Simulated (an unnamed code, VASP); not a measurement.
Two plane-wave programs on Bi4Te3

```
Bi Te
1.0
     4.59788    0.00000    0.00000
    -2.29894    3.98188    0.00000
     0.00000    0.00000   26.26247
Bi Te
4 3
Direct
  0.33333 0.66667 0.28872
  0.00000 0.00000 0.43002
  0.66667 0.33333 0.56998
  0.33333 0.66667 0.71128
  0.66667 0.33333 0.35239
  0.33333 0.66667 0.50000
  0.00000 0.00000 0.64761
```

Alike in both runs: task single point; functional PBE; k mesh 9 × 9 × 1; occupations gaussian, width 0.1 eV; no spin polarisation.

|  | VASP | unnamed code |
| --- | --- | --- |
| version | VASP 6.6.1 | unnamed code |
| potentials or method | VASP PAW PBE potentials, release 64 (Bi_d, Te) | scalar-relativistic, plane waves, PAW |
| plane-wave cutoff (eV) | 400 | 420 |
| valence electrons in the cell | 78 | 108 |

|  | VASP | unnamed code | unnamed code less VASP |
| --- | --- | --- | --- |
| gap on the k mesh at the Fermi level (eV) | none | none | - |
| work function, face that differs most (eV) | 4.09 | 4.09 | +0.001 |

A gap of «none» marks a metal or a gap that the smearing closes. VASP's potentials hold 78 valence electrons a cell and the unnamed code's 108, so a difference there can come from the potentials and not from the codes. The unnamed code's warnings: xc potential rough in thin density.

Spin-orbit coupling is off throughout.

Run times:

|  | VASP | unnamed code |
| --- | --- | --- |
| wall time | not given | 108 s |
| run on | 1 core | 2 threads |
| processor | AMD EPYC (Zen 3) | Arm Neoverse V2 |
| launch command | `mpirun -np 1 vasp_std > vasp.out` | `dft run input.yaml --threads 2 --pin off --max-ram 5120MiB --backend cpu --events-out ev --progress --plain --runs-dir out` |

Each time is that of a single run on a shared host, so it is rough. A run may also have computed things that aren't shown. The unnamed code was a development build.
